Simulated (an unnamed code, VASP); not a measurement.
C: VASP beside the unnamed code

File INCAR:

```
PREC = Accurate
ENCUT = 520
EDIFF = 1E-6
ISMEAR = 0
SIGMA = 0.15
LREAL = F
LASPH = T
NELM = 80
ALGO = Normal
ISIF = 2
LWAVE = F
LCHARG = T
GGA = PE
IVDW = 12
LELF = T
LVHAR = T
NBANDS = 11
```

Contents of KPOINTS:

```
Automatic mesh
0
Gamma
  21 21 12
```

Contents of POSCAR:

```
C
1.0
    2.4646600538      0.0000000000      0.0000000000
   -1.2323300269      2.1344582183      0.0000000000
    0.0000000000      0.0000000000      3.5719697732
C
2
Direct
    0.3333333333      0.6666666667     -0.0175533400
    0.6666666667      0.3333333333      0.0175533400
```

Input for the unnamed code:

```yaml
crystal:
  lattice:
    - [2.4646600538, 0.0, 0.0]
    - [-1.2323300269, 2.1344582183, 0.0]
    - [0.0, 0.0, 3.5719697732]
  atoms:
    - { symbol: C, position: [0.3333333333, 0.6666666667, -0.01755334] }
    - { symbol: C, position: [0.6666666667, 0.3333333333, 0.01755334] }
basis:
  ecutwfc: 520.0
kpoints:
  mp_grid: { grid: [21, 21, 12] }
hamiltonian:
  xc: pbe
  pseudopotentials: { kind: paw, paw: { folder: soft_1 } }
  dispersion: d3bj
scf:
  occupations: { method: gaussian, width: 0.15 }
output:
  forces: true
  stress: true
  eigenvalues: true
```

Change from the starting cell: mode 4 frozen in at -0.063 Å and mode 5 at +0.000 Å (largest displacements).

Alike in both runs: task single point; functional PBE; dispersion D3(BJ); k mesh 21 × 21 × 12; occupations gaussian, width 0.15 eV; no spin polarisation.

|  | VASP | unnamed code |
| --- | --- | --- |
| version | VASP 6.6.1 | unnamed code |
| potentials or method | VASP PAW PBE potentials, release 64 (C) | scalar-relativistic, plane waves, PAW |
| plane-wave cutoff (eV) | 520 | 520 |
| valence electrons in the cell | 8 | 8 |

```tsv
	VASP	unnamed code	unnamed code less VASP
gap on the k mesh at the Fermi level (eV)	none	none	-
pressure (GPa)	-0.4	-0.8	-0.43
traceless stress, the component that is largest in VASP (GPa)	-1.89	-1.40	+0.497
rms of the force components (eV/Å)	1.215	1.219	+0.0046
```

Atom by atom the forces differ by 0.005 eV/Å (rms over components). A gap of «none» marks a metal or a gap that the smearing closes.

Time and hardware:

- unnamed code: 12 s of wall time on 1 thread of an Arm Neoverse N1, started by `dft run input.yaml --threads 1 --pin off --max-ram 2048MiB --backend cpu --events-out ev --progress --plain --runs-dir out`.

Each run was timed once on a host shared with other jobs, which can slow it. A time includes anything else that the run computed. The unnamed code was a development build.
